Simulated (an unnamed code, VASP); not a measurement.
One calculation of Be2S, two programs

INCAR

```
PREC = Accurate
ENCUT = 600
EDIFF = 1E-6
ISMEAR = 0
SIGMA = 0.1
LREAL = F
LASPH = T
NELM = 120
ALGO = Normal
ISIF = 2
LWAVE = F
LCHARG = T
GGA = PS
LELF = T
LVHAR = T
NBANDS = 32
GGA_COMPAT = F
```

Contents of KPOINTS:

```
regular mesh
0
Gamma
  10 10 2
```

POSCAR

```
Be2S
1.0
    3.3290851945      0.0000000000      0.0000000000
    0.0000000000      3.2379229622      0.0000000000
    0.0000000000      0.0000000000     16.7565896790
Be S
8 4
Direct
    0.2348484583      0.7500000000      0.1909314560
    0.2651515417      0.2500000000      0.6909314560
    0.7651439955      0.7500000000      0.7030842403
    0.7348560045      0.2500000000      0.2030842403
    0.7348484583      0.7500000000      0.3090685440
    0.7651515417      0.2500000000      0.8090685440
    0.2348560045      0.2500000000      0.2969157597
    0.2651439955      0.7500000000      0.7969157597
    0.2651525654      0.2500000000      0.8816437912
    0.2348474346      0.7500000000      0.3816437912
    0.7651525654      0.2500000000      0.6183562088
    0.7348474346      0.7500000000      0.1183562088
```

Input for the unnamed code:

```yaml
crystal:
  lattice:
    - [3.3290851945, 0.0, 0.0]
    - [0.0, 3.2379229622, 0.0]
    - [0.0, 0.0, 16.756589679]
  atoms:
    - { symbol: Be, position: [0.2348484583, 0.75, 0.190931456] }
    - { symbol: Be, position: [0.2651515417, 0.25, 0.690931456] }
    - { symbol: Be, position: [0.7651439955, 0.75, 0.7030842403] }
    - { symbol: Be, position: [0.7348560045, 0.25, 0.2030842403] }
    - { symbol: Be, position: [0.7348484583, 0.75, 0.309068544] }
    - { symbol: Be, position: [0.7651515417, 0.25, 0.809068544] }
    - { symbol: Be, position: [0.2348560045, 0.25, 0.2969157597] }
    - { symbol: Be, position: [0.2651439955, 0.75, 0.7969157597] }
    - { symbol: S, position: [0.2651525654, 0.25, 0.8816437912] }
    - { symbol: S, position: [0.2348474346, 0.75, 0.3816437912] }
    - { symbol: S, position: [0.7651525654, 0.25, 0.6183562088] }
    - { symbol: S, position: [0.7348474346, 0.75, 0.1183562088] }
basis:
  ecutwfc: 420
kpoints:
  mp_grid: { grid: [10, 10, 2] }
  band_path:
    path:
      - [[0.0, 0.0, 0.0], [0.5, 0.0, 0.0], [0.5, 0.5, 0.0], [0.0, 0.5, 0.0], [0.0, 0.0, 0.0], [0.0, 0.0, 0.5], [0.5, 0.0, 0.5], [0.5, 0.5, 0.5], [0.0, 0.5, 0.5], [0.0, 0.0, 0.5]]
      - [[0.5, 0.0, 0.0], [0.5, 0.0, 0.5]]
      - [[0.0, 0.5, 0.0], [0.0, 0.5, 0.5]]
      - [[0.5, 0.5, 0.0], [0.5, 0.5, 0.5]]
    npoints: 10
hamiltonian:
  xc: pbesol
scf:
  occupations: { method: gaussian, width: 0.1 }
  n_extra_bands: 30
output:
  forces: true
  stress: true
  eigenvalues: true
  populations: true
  dos: { projected: true, de: 0.02, nscf_kmesh: { grid: [12, 12, 3] } }
  bader: false
  write_density: true
  write_potential: true
  elf: true
  volumetric_format: npy
```

Alike in both runs: task single point; functional PBEsol; k mesh 10 × 10 × 2; occupations gaussian, width 0.1 eV; no spin polarisation.

```csv
,VASP,unnamed code
version,VASP 6.6.1,unnamed code
potentials or method,"VASP PAW PBE potentials, release 64 (Be, S)","scalar-relativistic, plane waves, PAW"
plane-wave cutoff (eV),600,420
valence electrons in the cell,40,40
```

|  | VASP | unnamed code | unnamed code less VASP |
| --- | --- | --- | --- |
| gap on the k mesh at the Fermi level (eV) | none | none | - |
| pressure (GPa) | -1.2 | -1.3 | -0.12 |
| traceless stress, the component that is largest in VASP (GPa) | 0.38 | 0.37 | -0.014 |
| rms of the force components (eV/Å) | 0.032 | 0.038 | +0.0060 |

VASP's potentials were made for PBE, not for PBEsol. Atom by atom the forces differ by 0.007 eV/Å (rms over components). A gap of «none» marks a metal or a gap that the smearing closes.

Time and hardware:

- unnamed code: 148 s of wall time on 1 thread of an Intel Xeon at 2.7 GHz, started by `dft run input.yaml --threads 1 --pin off --max-ram 2560MiB --backend cpu --events-out ev --progress --plain --runs-dir out`.

Each time is that of a single run on a host shared with other jobs, which can slow it. A time includes anything else that the run computed. The unnamed code was a development build. These times show the scale of the cost.
